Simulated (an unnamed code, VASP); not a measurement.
Two plane-wave programs on NaH

```
CELL_PARAMETERS angstrom
0.07453 2.59692 2.59692
2.59692 0.07453 2.59692
2.59692 2.59692 0.07453
ATOMIC_POSITIONS crystal
Na 0.00291 0.00291 0.00291
H 0.24709 0.24709 0.24709
```

Change from the starting cell: epitaxial_111 strain -2.9%.

Alike in both runs: task single point; functional HSE06; k mesh 6 × 6 × 6; no spin polarisation.

```csv
,VASP,unnamed code
version,VASP 6.6.1,unnamed code
potentials or method,"VASP PAW PBE potentials, release 64 (Na_pv, H)","plane waves, PAW"
plane-wave cutoff (eV),520,420
occupations,"gaussian, width 0.01 eV",fixed
valence electrons in the cell,8,10
```

|  | VASP | unnamed code | unnamed code less VASP |
| --- | --- | --- | --- |
| gap on the k mesh at the Fermi level (eV) | 4.47 | 4.47 | +0.005 |
| pressure (GPa) | 0.9 | 0.9 | -0.02 |
| traceless stress, the component that is largest in VASP (GPa) | -0.43 | -0.43 | 0.000 |

VASP's potentials hold 8 valence electrons a cell and the unnamed code's 10, so a difference there can come from the potentials and not from the codes. The unnamed code's warnings: stress exchange threshold loose, stress scf threshold loose.

Run times:

|  | VASP | unnamed code |
| --- | --- | --- |
| wall time | not given | 26 s |
| run on | 1 core | 4 threads |
| processor | Intel Xeon Platinum 8488C (Sapphire Rapids) | not recorded |
| launch command | `mpirun -np 1 vasp_std > vasp.out` | `dft run input.yaml --threads 4 --pin off --max-ram 3686MiB --backend cpu --events-out ev --progress --plain --runs-dir out` |

Each time is that of a single run on a shared host, so it is rough. A time includes anything else that the run computed. The unnamed code was a development build.
